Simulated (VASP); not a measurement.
# Mo2H (C2/m) in VASP: relaxation of cell and atoms with PBE

Aim: the relaxation of cell and atoms of Mo2H with PBE.

Program: VASP 6.6.1. These are calculated values, not measurements. Logs are shortened: lines on timing, memory, paths and dates and some standing lists are left out, and cuts for length are marked.

### Step 1. The cell of the first run

It takes space group C2/m (No. 12, monoclinic). The conventional cell has a = 4.635 Å, b = 3.102 Å, c = 4.774 Å, α = 90.00°, β = 98.56°, γ = 90.00°. Within 2.8 Å of Mo (site symmetry m) lie 3 H at 2.02 to 2.15 Å and 6 Mo at 2.67 to 2.79 Å. Within 2.8 Å of H (site symmetry 2/m) lie 6 Mo at 2.02 to 2.15 Å and 4 H at 2.79 Å.

### Step 2. Relaxation of cell and atoms, PBE

INCAR

```
  PREC = Accurate
  ENCUT = 600
  EDIFF = 1E-6
  ISMEAR = 0
  SIGMA = 0.1
  LREAL = F
  LASPH = T
  NELM = 80
  ALGO = Fast
  ISIF = 3
  LWAVE = F
  LCHARG = F
  GGA = PE
  IBRION = 2
  NSW = 80
  EDIFFG = -0.01
```

KPOINTS

```
Automatic mesh
0
Gamma
  16 16 10
```

POSCAR

```
Mo2H
1.0
    2.3166347909     -1.5508409000     -0.0665092967
    2.3166347909      1.5508409000     -0.0665092967
   -0.5749161945      0.0000000000      4.7396846310
Mo H
2 1
Direct
    0.7955910226      0.7955910226      0.7299013353
    0.2044089774      0.2044089774      0.2700986647
    0.5000000000      0.5000000000      0.0000000000
```

Potentials or basis: VASP PAW PBE potentials, release 64 (Mo_sv, H).

Run with:

```sh
$ cat potpaw_PBE.64/Mo_sv/POTCAR potpaw_PBE.64/H/POTCAR > POTCAR
$ mpirun -np 1 vasp_std > vasp.out
```

OUTCAR:

```text
PREC = Accurate
   ENCUT = 600
   EDIFF = 1E-6
   ISMEAR = 0
   LREAL = F
   LASPH = T
   NELM = 80
   ISIF = 3
   GGA = PE
   IBRION = 2
   NSW = 80
   EDIFFG = -0.01

 ion  position               nearest neighbor table
   1  0.796  0.796  0.730-   3 2.02   3 2.15   3 2.15   2 2.67   2 2.67   2 2.96   2 3.09   2 3.09
                             2 3.11   2 3.25
   2  0.204  0.204  0.270-   3 2.02   3 2.15   3 2.15   1 2.67   1 2.67   1 2.96   1 3.09   1 3.09
                             1 3.11   1 3.25
   3  0.500  0.500  0.000-   1 2.02   2 2.02   2 2.15   2 2.15   1 2.15   1 2.15

  LATTYP: Found a base centered monoclinic cell.
 ALAT       =     4.6351786334
 B/A-ratio  =     0.6691612223
 C/A-ratio  =     1.0300413201
 COS(beta)  =    -0.1488549926

  Lattice vectors:

 A1 = (   2.3166347909,  -1.5508409000,  -0.0665092967)
 A2 = (   2.3166347909,   1.5508409000,  -0.0665092967)
 A3 = (  -0.5749161945,   0.0000000000,   4.7396846310)

Analysis of symmetry for initial positions (statically):
=====================================================================
 Subroutine PRICEL returns:
 Original cell was already a primitive cell.

 Routine SETGRP: Setting up the symmetry group for a
 base centered monoclinic supercell.

 Subroutine GETGRP returns: Found  4 space group operations
 (whereof  4 operations were pure point group operations)
 out of a pool of  4 trial point group operations.

The static configuration has the point symmetry C_2h.

Analysis of symmetry for dynamics (positions and initial velocities):
=====================================================================
 Subroutine PRICEL returns:
 Original cell was already a primitive cell.

 Routine SETGRP: Setting up the symmetry group for a
 base centered monoclinic supercell.

 Subroutine GETGRP returns: Found  4 space group operations
 (whereof  4 operations were pure point group operations)
 out of a pool of  4 trial point group operations.

The dynamic configuration has the point symmetry C_2h.

 Subroutine INISYM returns: Found  4 space group operations
 (whereof  4 operations are pure point group operations),
 and found     1 'primitive' translations

----------------------------------------------------------------------------------------

                                     Primitive cell

  volume of cell :      33.9382

  direct lattice vectors                    reciprocal lattice vectors
     2.316634791 -1.550840900 -0.066509297     0.216584544 -0.322405735  0.026271360
     2.316634791  1.550840900 -0.066509297     0.216584544  0.322405735  0.026271360
    -0.574916194  0.000000000  4.739684631     0.006078415  0.000000000  0.211721804

  length of vectors
     2.788606774  2.788606774  4.774425519     0.389287178  0.389287178  0.211809040

  position of ions in fractional coordinates (direct lattice)
     0.795591023  0.795591023  0.729901335
     0.204408977  0.204408977  0.270098665
     0.500000000  0.500000000  1.000000000

  ion indices of the primitive-cell ions
   primitive index   ion index
                 1           1
                 2           2
                 3           3

----------------------------------------------------------------------------------------

 KPOINTS: Automatic mesh

Automatic generation of k-mesh.
 Grid dimensions read from file:
 generate k-points for:   16   16   10

 Generating k-lattice:

  Cartesian coordinates                     Fractional coordinates (reciprocal lattice)
     0.013536534 -0.020150358  0.001641960     0.062500000 -0.000000000  0.000000000
     0.013536534  0.020150358  0.001641960    -0.000000000  0.062500000  0.000000000
     0.000607842  0.000000000  0.021172180    -0.000000000 -0.000000000  0.100000000

  Length of vectors
     0.024330449  0.024330449  0.021180904

  Shift w.r.t. Gamma in fractional coordinates (k-lattice)
     0.000000000  0.000000000  0.000000000

 Subroutine IBZKPT returns following result:
 ===========================================

 Found    690 irreducible k-points:

 Following reciprocal coordinates:
            Coordinates               Weight
  0.000000  0.000000  0.000000      1.000000
  0.062500 -0.000000  0.000000      4.000000
  0.125000 -0.000000  0.000000      4.000000
  0.187500 -0.000000  0.000000      4.000000
  0.250000 -0.000000  0.000000      4.000000
  0.312500 -0.000000  0.000000      4.000000
[... 16 lines left out ...]
 -0.125000  0.062500 -0.000000      4.000000
 -0.062500  0.062500  0.000000      2.000000
 [... further k-points ...]
   k-points           NKPTS =    690   k-points in BZ     NKDIM =    690   number of bands    NBANDS=     18
   number of dos      NEDOS =    301   number of ions     NIONS =      3
   total plane-waves  NPLWV =  23040
   dimension x,y,z NGX =    24 NGY =   24 NGZ =   40
   dimension x,y,z NGXF=    48 NGYF=   48 NGZF=   80
   ions per type =               2   1
   NGX,Y,Z   is equivalent  to a cutoff of  14.31, 14.31, 13.93 a.u.
   NGXF,Y,Z  is equivalent  to a cutoff of  28.62, 28.62, 27.86 a.u.
 SYSTEM =  unknown system
   PREC   = accura    normal or accurate (medium, high low for compatibility)
   ISTART =      0    job   : 0-new  1-cont  2-samecut
   ICHARG =      2    charge: 1-file 2-atom 10-const
   ISPIN  =      1    spin polarized calculation?
   LNONCOLLINEAR =      F non collinear calculations
   LSORBIT =      F    spin-orbit coupling
   LASPH  =      T    aspherical Exc in radial PAW
   ENCUT  =  600.0 eV  44.10 Ry    6.64 a.u.   5.57  5.57  9.54*2*pi/ulx,y,z
   NELM   =     80;   NELMIN=  2; NELMDL= -5     # of ELM steps
   EDIFF  = 0.1E-05   stopping-criterion for ELM
   LREAL  =      F    real-space projection
   EDIFFG = -.1E-01   stopping-criterion for IOM
   NSW    =     80    number of steps for IOM
   IBRION =      2    ionic relax: 0-MD 1-quasi-New 2-CG
   NFREE  =      1    steps in history (QN), initial steepest desc. (CG)
   ISIF   =      3    stress and relaxation
   ISYM   =      2    0-nonsym 1-usesym 2-fastsym
   POTIM  = 0.5000    time-step for ionic-motion
   TEBEG  =    0.0;   TEEND  =   0.0 temperature during run
   PSTRESS=    0.0 pullay stress
   NELECT =      29.0000    total number of electrons
   NUPDOWN=      -1.0000    fix difference up-down
   EMIN   =  10.00;   EMAX   =-10.00  energy-range for DOS
   EFERMI =   0.00;   METHOD = LEGACY
   ISMEAR =     0;   SIGMA  =   0.10  broadening in eV -4-tet -1-fermi 0-gaus
   EFERMI_NEDOS =   21; number of points for ismear=-14 and -15
   IALGO  =     68    algorithm
   IMIX   =      4    mixing-type and parameters
     AMIX     =   0.40;   BMIX     =  1.00
     AMIX_MAG =   1.60;   BMIX_MAG =  1.00
  volume/ion in A,a.u.               =      11.31        76.34
  Fermi-wavevector in a.u.,A,eV,Ry     =   1.553499  2.935688 32.835761  2.413360
  Thomas-Fermi vector in A             =   2.657721
   LORBIT       =      0    0 simple, 1 ext, 2 COOP (PROOUT), +10 PAW based schemes
   GGA     = PE    functional components
   LHFCALC =     F    Hartree Fock is set to
   AEXX    =    0.0000 exact exchange contribution
   IVDW    =     0    specifies the selected vdW correction
   LEPSILON=     F    determine dielectric tensor
   LRPA    =     F    only Hartree local field effects (RPA)
 conjugate gradient relaxation of ions
 non-spin polarized calculation
 RMM-DIIS sequential band-by-band and
 Gauss-broadening in eV      SIGMA  =   0.10
  energy-cutoff  :      600.00
  volume of cell :       33.94
 maximum number of plane-waves:      1159
   NGX = 11   NGY = 11   NGZ = 19

--------------------------------------- Ionic step        1  -------------------------------------------

 number of electron      28.9999999 magnetization

 Free energy of the ion-electron system (eV)
  ---------------------------------------------------
  ext. energy  EPLUGINS =         0.00000000
  ---------------------------------------------------
  free energy    TOTEN  =       -24.90501651 eV

  energy without entropy =      -24.89401516  energy(sigma->0) =      -24.89951583

------------------------ aborting loop because EDIFF is reached ----------------------------------------

  FORCE on cell =-STRESS in cart. coord.  units (eV):
  Direction    XX          YY          ZZ          XY          YZ          ZX
  --------------------------------------------------------------------------------------
  -------------------------------------------------------------------------------------
  Total        0.0756114     -0.0027934      0.1907758      0.0000000      0.0000000     -0.1726183
  in kB        3.5695114     -0.1318719      9.0062627      0.0000000      0.0000000     -8.1490727
  external PRESSURE =       4.1479674 kB  Pullay stress =       0.0000000 kB
[... 207 lines left out ...]
  energy  without entropy=      -24.8952705683  energy(sigma->0) =      -24.90068993

--------------------------------------- Ionic step        7  -------------------------------------------

 number of electron      28.9999998 magnetization

 Free energy of the ion-electron system (eV)
  ---------------------------------------------------
  ext. energy  EPLUGINS =         0.00000000
  ---------------------------------------------------
  free energy    TOTEN  =       -24.90616055 eV

  energy without entropy =      -24.89537002  energy(sigma->0) =      -24.90076529

 E-fermi :  11.8732     XC(G=0): -13.2053

 val. band max:       11.8732126129   @ k =  -0.1250  -0.1875   0.1000
 cond. band min:      11.8761451657   @ k =  -0.3750   0.3750   0.2000
 fundamental gap:      0.0029325528
 Fermi energy:        11.8732376266

 k-point     1 :       0.0000    0.0000    0.0000
  band No.  band energies     occupation
      1     -49.3105      2.00000
      2     -49.1050      2.00000
      3     -23.9043      2.00000
      4     -23.0201      2.00000
      5     -22.7724      2.00000
      6     -22.7518      2.00000
[... 10 lines left out ...]
     17      12.5580      0.00000
     18      13.3152      0.00000
[... 466 lines left out ...]
      2     -49.1007      2.00000
      3     -23.8665      2.00000
      4     -23.0900      2.00000
      5     -22.8076      2.00000
      6     -22.7921      2.00000
[... 10 lines left out ...]
     17      12.6582      0.00000
     18      13.1990      0.00000

 [... further k-points ...]
[... 5 lines left out ...]
  --------------------------------------------------------------------------------------
  -------------------------------------------------------------------------------------
  Total        0.0003600      0.0013515     -0.0035091      0.0000000      0.0000000      0.0097687
  in kB        0.0169722      0.0637116     -0.1654206      0.0000000      0.0000000      0.4605003
  external PRESSURE =      -0.0282456 kB  Pullay stress =       0.0000000 kB
[... 18 lines left out ...]
  FREE ENERGIE OF THE ION-ELECTRON SYSTEM (eV)
  ---------------------------------------------------
  free  energy   TOTEN  =       -24.9061605485 eV

  energy  without entropy=      -24.8953700233  energy(sigma->0) =      -24.90076529

 reached required accuracy - stopping structural energy minimisation
```

Wall time 34 min (1 thread of Oxide Virtual Turin-like, shared host); peak memory 0.52 GiB.

What came out:

```yaml
Free_energy: -24.9062 eV
Relaxed_volume: 11.33 Å³/atom
Relaxed_cell: a = 2.787 Å, b = 2.787 Å, c = 4.794 Å, α = 97.49°, β = 97.49°, γ = 67.57°
Space_group_after_relaxing_to_0.1_Å: C2/m (No. 12)
Energy_gained_by_relaxing: 0.4 meV/atom
Ionic_steps: 7
Pressure_after_relaxing: 0.0 GPa
Largest_force_after_relaxing: 0.010 eV/Å
Band_gap_on_the_k_mesh: zero (an odd number of electrons rules out a gap without spin polarisation)
```

Forces on the atoms (eV/Å):
```
Mo   0.007  0.000  0.007
Mo  -0.007  0.000 -0.007
H    0.000  0.000  0.000
```

Step by step:
| step | energy change (eV) | largest force (eV/Å) | pressure (GPa) | volume (Å³) |
| --- | --- | --- | --- | --- |
| 1 | 0.0000 | 0.0508 | 0.41 | 33.94 |
| 2 | -0.0007 | 0.0327 | -0.70 | 34.08 |
| 3 | -0.0008 | 0.0240 | -0.51 | 34.05 |
| 4 | -0.0010 | 0.0263 | 0.27 | 33.94 |
| 5 | -0.0010 | 0.0258 | 0.06 | 33.97 |
| 6 | -0.0011 | 0.0144 | 0.03 | 33.98 |
| 7 | -0.0011 | 0.0100 | 0.00 | 33.99 |

Final structure:
```
Mo H
1.0
     2.31494   -1.54976   -0.07672
     2.31494    1.54976   -0.07672
    -0.59489    0.00000    4.75650
Mo H
2 1
Direct
  0.79646 0.79646 0.73017
  0.20354 0.20354 0.26983
  0.50000 0.50000 0.00000
```
